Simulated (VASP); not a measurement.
Write the native input for VASP 6.6.1 that does the following.

- Task: single point
- Functional: PBE
- Dispersion: D3(BJ)
- Potentials or basis: VASP PAW PBE potentials, release 64 (Mo_sv, Se)
- Cutoff: 400 eV
- k mesh: 15 × 15 × 1
- Occupations: gaussian, width 0.1 eV
- Spin: no spin polarisation
- Dipole correction: yes
- Further INCAR settings: ALGO = Normal; EDIFF = 1e-06; NBANDS = 20; NELMDL = -8

The structure of MoSe2 lies in POSCAR:

```
MoSe2
1.0
    3.1260000000      0.0000000000      0.0000000000
   -1.5630000000      2.7071954122      0.0000000000
    0.0000000000      0.0000000000     32.0000000000
Mo Se
1 2
Direct
    0.0000000000      0.0000000000      0.5000000000
    0.3333333333      0.6666666667      0.5519062500
    0.6666666667      0.3333333333      0.4480937500
```

One way to write it, as run:

INCAR

```
ALGO     = Normal         # electronic algorithm
DIPOL    = 0.5 0.5 0.500
EDIFF    = 1E-6           # SCF threshold, eV
ENCUT    = 400            # plane-wave cutoff, eV
GGA      = PE             # functional
GGA_COMPAT= F            
IDIPOL   = 3            
ISIF     = 2              # what is computed and relaxed
ISMEAR   = 0              # smearing method
IVDW     = 12             # dispersion correction
LASPH    = T              # aspherical terms in the spheres
LCHARG   = T              # write CHGCAR
LDIPOL   = T            
LELF     = T              # ELF
LREAL    = F              # projectors in reciprocal space
LVACPOTAV= T            
LVHAR    = T            
LWAVE    = F              # write WAVECAR
NBANDS   = 20             # bands
NELM     = 120            # most SCF steps
NELMDL   = -8           
PREC     = Accurate       # precision mode
SIGMA    = 0.1            # smearing width, eV
```

KPOINTS

```
k-points
0
Gamma
  15 15 1
```

Potentials or basis: VASP PAW PBE potentials, release 64 (Mo_sv, Se).

Command:

```sh
$ cat potpaw_PBE.64/Mo_sv/POTCAR potpaw_PBE.64/Se/POTCAR > POTCAR
$ mpirun -np 1 vasp_std > vasp.out
```

Results of the run:

The largest force is 2.187 eV/Å. The band gap on the k mesh is zero (bands 13 and 14 overlap by 0.30 eV), the dispersion energy per atom is -0.385 eV and the work function of the upper face is 4.46 eV. The work function of the lower face is 4.46 eV.

Run time: 4.9 min on 1 thread of AMD EPYC 7R13, with other jobs on the host, peak memory 0.3 GiB.
